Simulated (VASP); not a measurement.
Here is a VASP 6.6.1 calculation.

INCAR

```
SYSTEM = Cr
ALGO     = Fast           ! electronic algorithm
EDIFF    = 1E-6           ! SCF threshold, eV
ENCUT    = 520            ! plane-wave cutoff, eV
GGA      = PE             ! functional
ISIF     = 2              ! what is computed and relaxed
ISMEAR   = 0              ! smearing method
LASPH    = .TRUE.         ! aspherical terms in the spheres
LCHARG   = .FALSE.        ! write CHGCAR
LREAL    = .FALSE.        ! projectors in reciprocal space
LWAVE    = .FALSE.        ! write WAVECAR
NBANDS   = 12             ! bands
NELM     = 60             ! most SCF steps
PREC     = Accurate       ! precision mode
SIGMA    = 0.05           ! smearing width, eV
```

KPOINTS

```
k-points
0
G
  22 22 22
  0 0 0
```

Contents of POSCAR:

```
Cr
1.0
   -1.4128508146      1.4128508146      1.4128508146
    1.4128508146     -1.4128508146      1.4128508146
    1.4128508146      1.4128508146     -1.4128508146
Cr
1
Direct
    0.0000000000      0.0000000000      0.0000000000
```

Potentials or basis: VASP PAW PBE potentials, release 64 (Cr_pv).

Command:

```console
$ cat potpaw_PBE.64/Cr_pv/POTCAR > POTCAR
$ mpirun -np 1 vasp_std > vasp.out
```

(1) Predict the pressure.

(2) Predict the band gap on the k mesh.

Answers

(1) 6.2 GPa.

(2) zero (band 6 reaches 13.84 eV, above the bottom of band 7 at 10.37 eV).

Caveat: the run has no spin polarisation.

Run time: the PBE single point behind this took 15 s of wall time on one MPI rank of Intel Xeon 6975P-C (Granite Rapids). The host was shared with other jobs.
